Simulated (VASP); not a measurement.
Here is a VASP 6.6.1 calculation.

The input POSCAR:

```
Al
1.0
    2.8270770000      0.0000000000      0.0000000000
   -1.4135390000      2.4483210000      0.0000000000
    0.0000000000      0.0000000000      9.1859930000
Al
4
Direct
    0.0000000000      0.0000000000      0.0000000000
    0.3333333333      0.6666666667      0.2500000000
    0.0000000000      0.0000000000      0.5000000000
    0.6666666667      0.3333333333      0.7500000000
```

File INCAR.step1:

```
PREC     = Accurate       # precision mode
ENCUT    = 550            # plane-wave cutoff, eV
ISMEAR   = 0              # smearing method
SIGMA    = 0.025          # smearing width, eV
LREAL    = False          # projectors in reciprocal space
LASPH    = True           # aspherical terms in the spheres
NELM     = 120            # most SCF steps
NBANDS   = 14             # bands
GGA      = PE             # functional
ALGO     = Normal         # electronic algorithm
EDIFF    = 1E-5           # SCF threshold, eV
LWAVE    = True           # write WAVECAR
LCHARG   = False          # write CHGCAR
GGA_COMPAT= False
```

INCAR.step2

```
PREC     = Accurate       # precision mode
ENCUT    = 550            # plane-wave cutoff, eV
EDIFF    = 1E-6           # SCF threshold, eV
ISMEAR   = 0              # smearing method
SIGMA    = 0.025          # smearing width, eV
LREAL    = False          # projectors in reciprocal space
LASPH    = True           # aspherical terms in the spheres
NELM     = 120            # most SCF steps
ALGO     = Normal         # electronic algorithm
ISIF     = 2              # what is computed and relaxed
LWAVE    = False          # write WAVECAR
LCHARG   = False          # write CHGCAR
METAGGA  = R2SCAN         # meta-GGA
LMIXTAU  = True         
NBANDS   = 14             # bands
ISTART   = 1            
GGA_COMPAT= False
```

KPOINTS

```
regular mesh
0
Gamma
  9 9 3
```

Potentials or basis: VASP PAW PBE potentials, release 64 (Al).

Command:

```bash
$ cat potpaw_PBE.64/Al/POTCAR > POTCAR
$ cp INCAR.step1 INCAR
$ mpirun -np 1 vasp_std > vasp.out
$ cp INCAR.step2 INCAR
$ mpirun -np 1 vasp_std > vasp.out
```

Q: What does it give for the band gap on the k mesh?

A: Zero (bands 6 and 7 overlap by 5.70 eV).

Q: Predict the pressure.

A: -0.3 GPa.

Stress tensor (GPa, compression positive):
```
-1.40  0.00  0.00
 0.00 -1.40  0.00
 0.00  0.00  1.99
```

Caveat: the PAW data sets were made with another functional, which shifts forces and pressure a little.

Timing: the r2SCAN single point behind this (4 atoms in its input) took 68 s of wall time on one MPI rank of Intel Xeon (Emerald Rapids). The host was shared with other jobs, which can slow a run.
